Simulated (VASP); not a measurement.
# CuI (Cmcm) in VASP: single point with LDA

Aim: the single point of CuI with LDA.

Everything below comes from runs of VASP 6.6.1. Logs are shortened: lines on timing, memory, paths and dates and some standing lists are left out, and cuts for length are marked.

### Step 1. The cell of the first run

It takes space group Cmcm (No. 63, orthorhombic). Conventional cell: a = 7.466 Å, b = 7.422 Å, c = 4.307 Å, α = 90.00°, β = 90.00°, γ = 90.00°. Cu (site symmetry m2m) has 2 Cu at 2.46 Å and 3 I at 2.58 to 2.59 Å within 3.2 Å. Within 3.4 Å of I (site symmetry m2m) lie 3 Cu at 2.58 to 2.59 Å.

### Step 2. Single point, LDA, non-collinear spin, zero start, spin-orbit coupling

Input file INCAR:

```
SYSTEM = CuI
ALGO = Normal
EDIFF = 1E-7
ENCUT = 520
GGA = CA
GGA_COMPAT = .FALSE.
ISIF = 2
ISMEAR = 0
LASPH = .TRUE.
LCHARG = .TRUE.
LMAXMIX = 4
LORBIT = 11
LORBMOM = .TRUE.
LREAL = .FALSE.
LSORBIT = .TRUE.
LVHAR = .TRUE.
LWAVE = .FALSE.
MAGMOM = 0 0 0 0 0 0 0 0 0 0 0 0
NBANDS = 50
NELM = 150
PREC = Accurate
SIGMA = 0.01
```

Input file KPOINTS:

```
k-points
0
G
  4 4 6
  0 0 0
```

Input file POSCAR:

```
CuI
1.0
    3.7331675900     -3.7110863700      0.0000000000
    3.7331675900      3.7110863700      0.0000000000
    0.0000000000      0.0000000000      4.3069976700
Cu I
2 2
Direct
    0.4204388300      0.5795611700      0.7500000000
    0.5795611700      0.4204388300      0.2500000000
    0.7700426800      0.2299573200      0.7500000000
    0.2299573200      0.7700426800      0.2500000000
```

Potentials or basis: VASP PAW LDA potentials, release 64 (Cu, I).

Run with:

```sh
$ cat potpaw_LDA.64/Cu/POTCAR potpaw_LDA.64/I/POTCAR > POTCAR
$ mpirun -np 1 vasp_ncl > vasp.out
```

OUTCAR:

```text
SYSTEM = CuI
   EDIFF = 1E-7
   ENCUT = 520
   GGA = CA
   ISIF = 2
   ISMEAR = 0
   LASPH = .TRUE.
   LORBIT = 11
   LREAL = .FALSE.
   LSORBIT = .TRUE.
   NELM = 150
   PREC = Accurate

 ion  position               nearest neighbor table
   1  0.420  0.580  0.750-   2 2.46   2 2.46   4 2.58   4 2.58   3 2.59
   2  0.580  0.420  0.250-   1 2.46   1 2.46   3 2.58   3 2.58   4 2.59
   3  0.770  0.230  0.750-   2 2.58   2 2.58   1 2.59
   4  0.230  0.770  0.250-   1 2.58   1 2.58   2 2.59

  LATTYP: Found a base centered orthorhombic cell.
 ALAT       =     7.4221727400
 B/A-ratio  =     1.0059500690
 C/A-ratio  =     0.5802879859

  Lattice vectors:

 A1 = (  -3.7331675900,  -3.7110863700,   0.0000000000)
 A2 = (   3.7331675900,  -3.7110863700,   0.0000000000)
 A3 = (   0.0000000000,   0.0000000000,   4.3069976700)

Analysis of symmetry for initial positions (statically):
=====================================================================
 Subroutine PRICEL returns:
 Original cell was already a primitive cell.

 Routine SETGRP: Setting up the symmetry group for a
 base centered orthorhombic supercell.

 Subroutine GETGRP returns: Found  8 space group operations
 (whereof  4 operations were pure point group operations)
 out of a pool of  8 trial point group operations.

The static configuration has the point symmetry C_2h.
 The point group associated with its full space group is D_2h.

Analysis of symmetry for dynamics (positions and initial velocities):
=====================================================================
 Subroutine PRICEL returns:
 Original cell was already a primitive cell.

 Routine SETGRP: Setting up the symmetry group for a
 base centered orthorhombic supercell.

 Subroutine GETGRP returns: Found  8 space group operations
 (whereof  4 operations were pure point group operations)
 out of a pool of  8 trial point group operations.

The dynamic configuration has the point symmetry C_2h.
 The point group associated with its full space group is D_2h.

Analysis of structural, dynamic, and magnetic symmetry:
=====================================================================
 Subroutine PRICEL returns:
 Original cell was already a primitive cell.

 Routine SETGRP: Setting up the symmetry group for a
 base centered orthorhombic supercell.

 Subroutine GETGRP returns: Found  8 space group operations
 (whereof  4 operations were pure point group operations)
 out of a pool of  8 trial point group operations.

The overall configuration has the point symmetry C_2h.
 The point group associated with its full space group is D_2h.

 Subroutine INISYM returns: Found  8 space group operations
 (whereof  4 operations are pure point group operations),
 and found     1 'primitive' translations

----------------------------------------------------------------------------------------

                                     Primitive cell

  volume of cell :     119.3392

  direct lattice vectors                    reciprocal lattice vectors
     3.733167590 -3.711086370  0.000000000     0.133934518 -0.134731437  0.000000000
     3.733167590  3.711086370  0.000000000     0.133934518  0.134731437  0.000000000
     0.000000000  0.000000000  4.306997670     0.000000000  0.000000000  0.232180297

  length of vectors
     5.263905613  5.263905613  4.306997670     0.189976354  0.189976354  0.232180297

  position of ions in fractional coordinates (direct lattice)
     0.420438830  0.579561170  0.750000000
     0.579561170  0.420438830  0.250000000
     0.770042680  0.229957320  0.750000000
     0.229957320  0.770042680  0.250000000

  ion indices of the primitive-cell ions
   primitive index   ion index
                 1           1
                 2           2
                 3           3
                 4           4

----------------------------------------------------------------------------------------

 KPOINTS: k-points

Automatic generation of k-mesh.
 Grid dimensions read from file:
 generate k-points for:    4    4    6

 Generating k-lattice:

  Cartesian coordinates                     Fractional coordinates (reciprocal lattice)
     0.033483629 -0.033682859  0.000000000     0.250000000  0.000000000  0.000000000
     0.033483629  0.033682859  0.000000000     0.000000000  0.250000000  0.000000000
     0.000000000  0.000000000  0.038696716     0.000000000  0.000000000  0.166666667

[... 64 lines left out ...]
   POTIM  = 0.5000    time-step for ionic-motion
   TEBEG  =    0.0;   TEEND  =   0.0 temperature during run
   PSTRESS=    0.0 pullay stress
   NELECT =      36.0000    total number of electrons
   NUPDOWN=      -1.0000    fix difference up-down
   EMIN   =  10.00;   EMAX   =-10.00  energy-range for DOS
   EFERMI =   0.00;   METHOD = LEGACY
   ISMEAR =     0;   SIGMA  =   0.01  broadening in eV -4-tet -1-fermi 0-gaus
   EFERMI_NEDOS =   21; number of points for ismear=-14 and -15
   IALGO  =     38    algorithm
   IMIX   =      4    mixing-type and parameters
     AMIX     =   0.40;   BMIX     =  1.00
     AMIX_MAG =   1.60;   BMIX_MAG =  1.00
  volume/ion in A,a.u.               =      29.83       201.34
  Fermi-wavevector in a.u.,A,eV,Ry     =   1.097947  2.074818 16.401647  1.205487
  Thomas-Fermi vector in A             =   2.234316
   LORBIT       =     11    0 simple, 1 ext, 2 COOP (PROOUT), +10 PAW based schemes
   GGA     = CA    functional components
   LHFCALC =     F    Hartree Fock is set to
   AEXX    =    0.0000 exact exchange contribution
   IVDW    =     0    specifies the selected vdW correction
   LEPSILON=     F    determine dielectric tensor
   LRPA    =     F    only Hartree local field effects (RPA)
 Gauss-broadening in eV      SIGMA  =   0.01
  energy-cutoff  :      520.00
  volume of cell :      119.34
 maximum number of plane-waves:      6480
   NGX = 19   NGY = 19   NGZ = 17

 number of electron      36.0000000 magnetization       0.0000000      0.0000000      0.0000000

 number of electron      35.9999983 magnetization       0.0000000     -0.0000000     -0.0000000

 number of electron      35.9999983 magnetization      -0.0000000      0.0000000      0.0000000

 Free energy of the ion-electron system (eV)
  ---------------------------------------------------
  ext. energy  EPLUGINS =         0.00000000
  ---------------------------------------------------
  free energy    TOTEN  =       -13.79327824 eV

  energy without entropy =      -13.79327824  energy(sigma->0) =      -13.79327824

 E-fermi :   3.7448     XC(G=0):  -8.9757

 val. band max:        3.6457608608   @ k =   0.0000   0.0000   0.0000
 cond. band min:       4.4915980978   @ k =   0.0000   0.0000   0.0000
 fundamental gap:      0.8458372369
 Fermi energy:         3.7448321534

 k-point     1 :       0.0000    0.0000    0.0000
  band No.  band energies     occupation
      1     -10.2374      1.00000
      2     -10.2374      1.00000
      3      -9.4919      1.00000
      4      -9.4919      1.00000
      5      -2.0175      1.00000
      6      -2.0175      1.00000
[... 1213 lines left out ...]
     47      10.8363      0.00000
     48      10.8363      0.00000

 [... further k-points ...]

 [bands above 48 left out]

------------------------ aborting loop because EDIFF is reached ----------------------------------------

  FORCE on cell =-STRESS in cart. coord.  units (eV):
  Direction    XX          YY          ZZ          XY          YZ          ZX
  --------------------------------------------------------------------------------------
  -------------------------------------------------------------------------------------
  Total       -0.8907953     -2.4972360     -3.0152999      0.0000000     -0.0000000      0.0000000
  in kB      -11.9592881    -33.5264046    -40.4816222      0.0000000     -0.0000000      0.0000000
  external PRESSURE =     -28.6557717 kB  Pullay stress =       0.0000000 kB

 VOLUME and BASIS-vectors are now :
 -----------------------------------------------------------------------------
  energy-cutoff  :      520.00
  volume of cell :      119.34
      direct lattice vectors                 reciprocal lattice vectors
     3.733167590 -3.711086370  0.000000000     0.133934518 -0.134731437  0.000000000
     3.733167590  3.711086370  0.000000000     0.133934518  0.134731437  0.000000000
     0.000000000  0.000000000  4.306997670     0.000000000  0.000000000  0.232180297

 POSITION                                       TOTAL-FORCE (eV/Angst)
 -----------------------------------------------------------------------------------
      3.73317      0.59052      3.23025         0.000000     -0.030027      0.000000
      3.73317     -0.59052      1.07675         0.000000      0.030027      0.000000
      3.73317     -2.00430      3.23025         0.000000      0.349775     -0.000000
      3.73317      2.00430      1.07675         0.000000     -0.349775     -0.000000
 -----------------------------------------------------------------------------------
    total drift:                                0.000000     -0.000000      0.000000

  FREE ENERGIE OF THE ION-ELECTRON SYSTEM (eV)
  ---------------------------------------------------
  free  energy   TOTEN  =       -13.7932782361 eV

  energy  without entropy=      -13.7932782361  energy(sigma->0) =      -13.79327824

 orbital moment (x)

 # of ion     p       d       tot
 ----------------------------------------
  1         0.000   0.000   0.000
  2         0.000   0.000   0.000
  3         0.000  -0.000  -0.000
  4         0.000  -0.000  -0.000
 ----------------------------------------
            0.000   0.000   0.000

 orbital moment (y)

 # of ion     p       d       tot
 ----------------------------------------
  1         0.000  -0.000  -0.000
  2         0.000   0.000   0.000
  3        -0.000   0.000  -0.000
  4         0.000   0.000   0.000
 ----------------------------------------
           -0.000   0.000  -0.000

 orbital moment (z)

 # of ion     p       d       tot
 ----------------------------------------
  1         0.000  -0.000  -0.000
  2         0.000   0.000   0.000
  3         0.000  -0.000  -0.000
  4         0.000  -0.000  -0.000
 ----------------------------------------
            0.000  -0.000  -0.000

 Spin-Orbit-Coupling matrix elements

 Ion:    1  E_soc:     -0.0104742
 l=   1
     0.0000000    -0.0006705    -0.0004700
    -0.0006705     0.0000000    -0.0004102
    -0.0004700    -0.0004102     0.0000000
 l=   2
     0.0000000    -0.0001641     0.0000000    -0.0002530    -0.0008609
    -0.0001641     0.0000000    -0.0009011    -0.0002104    -0.0002986
     0.0000000    -0.0009011     0.0000000    -0.0007941     0.0000000
    -0.0002530    -0.0002104    -0.0007941     0.0000000    -0.0002042
    -0.0008609    -0.0002986     0.0000000    -0.0002042     0.0000000
 l=   3
     0.0000000     0.0000000     0.0000000     0.0000000     0.0000000     0.0000000     0.0000000
     0.0000000     0.0000000     0.0000000     0.0000000     0.0000000     0.0000000     0.0000000
     0.0000000     0.0000000     0.0000000     0.0000000     0.0000000     0.0000000     0.0000000
     0.0000000     0.0000000     0.0000000     0.0000000     0.0000000     0.0000000     0.0000000
[... 49 lines left out ...]
 l=   2
     0.0000000    -0.0000179     0.0000000    -0.0000107    -0.0000548
    -0.0000179     0.0000000    -0.0001002    -0.0000228    -0.0000182
     0.0000000    -0.0001002     0.0000000    -0.0000509     0.0000000
    -0.0000107    -0.0000228    -0.0000509     0.0000000    -0.0000097
    -0.0000548    -0.0000182     0.0000000    -0.0000097     0.0000000
 l=   3
     0.0000000     0.0000000     0.0000000     0.0000000     0.0000000     0.0000000     0.0000000
     0.0000000     0.0000000     0.0000000     0.0000000     0.0000000     0.0000000     0.0000000
     0.0000000     0.0000000     0.0000000     0.0000000     0.0000000     0.0000000     0.0000000
     0.0000000     0.0000000     0.0000000     0.0000000     0.0000000     0.0000000     0.0000000
     0.0000000     0.0000000     0.0000000     0.0000000     0.0000000     0.0000000     0.0000000
     0.0000000     0.0000000     0.0000000     0.0000000     0.0000000     0.0000000     0.0000000
     0.0000000     0.0000000     0.0000000     0.0000000     0.0000000     0.0000000     0.0000000

 total charge

# of ion       s       p       d       tot
------------------------------------------
    1        0.372   0.290   9.310   9.972
    2        0.372   0.290   9.310   9.972
    3        1.509   2.736   0.043   4.287
    4        1.509   2.736   0.043   4.287
--------------------------------------------------
tot          3.762   6.051  18.706  28.519

 magnetization (x)

# of ion       s       p       d       tot
------------------------------------------
    1        0.000   0.000   0.000   0.000
    2        0.000   0.000   0.000   0.000
    3        0.000   0.000   0.000   0.000
    4        0.000   0.000   0.000   0.000
--------------------------------------------------
tot          0.000   0.000   0.000   0.000

 magnetization (y)

# of ion       s       p       d       tot
------------------------------------------
    1        0.000   0.000   0.000   0.000
    2        0.000   0.000   0.000   0.000
    3        0.000   0.000   0.000   0.000
    4        0.000   0.000   0.000   0.000
--------------------------------------------------
tot          0.000   0.000   0.000   0.000

 magnetization (z)

# of ion       s       p       d       tot
------------------------------------------
    1        0.000   0.000   0.000   0.000
    2        0.000   0.000   0.000   0.000
    3        0.000   0.000   0.000   0.000
    4        0.000   0.000   0.000   0.000
--------------------------------------------------
tot          0.000   0.000   0.000   0.000
```

Wall time 16 min (1 thread of Intel Xeon 8259CL, shared host); peak memory 0.47 GiB.

Results:

- Free energy: -13.7933 eV
- Pressure: -2.9 GPa
- Largest force: 0.350 eV/Å
- Net moment: 0.00 μB per cell
- Valence electrons inside the program's atomic spheres: Cu 9.97; I 4.29

Forces on the atoms (eV/Å):
```
Cu   0.000 -0.030  0.000
Cu   0.000  0.030  0.000
I    0.000  0.350  0.000
I    0.000 -0.350  0.000
```

Moments on the atoms (μB; x, y, z):
```
Cu  0.00 0.00 0.00
Cu  0.00 0.00 0.00
I   0.00 0.00 0.00
I   0.00 0.00 0.00
```
